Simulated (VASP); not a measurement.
**ScCl: single point with PBE+D3(BJ)**

ScCl, a slab with vacuum:

```xyz
4
Lattice="3.4730 0.0000 0.0000 -1.7365 3.0077 0.0000 0.0000 0.0000 25.8014" Properties=species:S:1:pos:R:3 pbc="T T T"
Cl    0.0000    0.0000   10.0000
Cl    0.0000    0.0000   15.8014
Sc    0.0000    2.0051   11.6444
Sc    1.7365    1.0026   14.1570
```

```json
{
  "Program": "VASP 6.6.1",
  "Task": "single point",
  "Functional": "PBE",
  "Dispersion": "D3(BJ)",
  "Potentials or basis": "VASP PAW PBE potentials, release 64 (Cl, Sc_sv)",
  "Cutoff": "400 eV",
  "k mesh": "12 × 12 × 1",
  "Occupations": "gaussian, width 0.05 eV",
  "Spin": "no spin polarisation"
}
```

The largest force is 0.233 eV/Å and the band gap on the k mesh is zero (bands 18 and 19 overlap by 0.17 eV). The dispersion energy per atom is -0.240 eV. The work function of the upper face is 4.62 eV and the work function of the lower face is 4.62 eV.

Forces in eV/Å, atoms in the order of the input:
```
Cl   0.000  0.000  0.185
Cl   0.000  0.000 -0.185
Sc   0.000  0.000 -0.233
Sc   0.000  0.000  0.233
```

Levels at points of the mesh, in eV from the Fermi level:
```
           k point  band 15  band 16  band 17  band 18  band 19  band 20  band 21  band 22
(0.00, 0.00, 0.00)    -3.68    -3.68    -1.95     0.04     1.44     1.44     1.62     1.91
(0.50, 0.00, 0.00)    -4.21    -4.20    -0.53    -0.26    -0.12     1.08     2.00     3.15
```

Wall time 3.3 min on 1 thread of Intel Xeon 8481C, with other jobs on the host, peak memory 0.34 GiB.
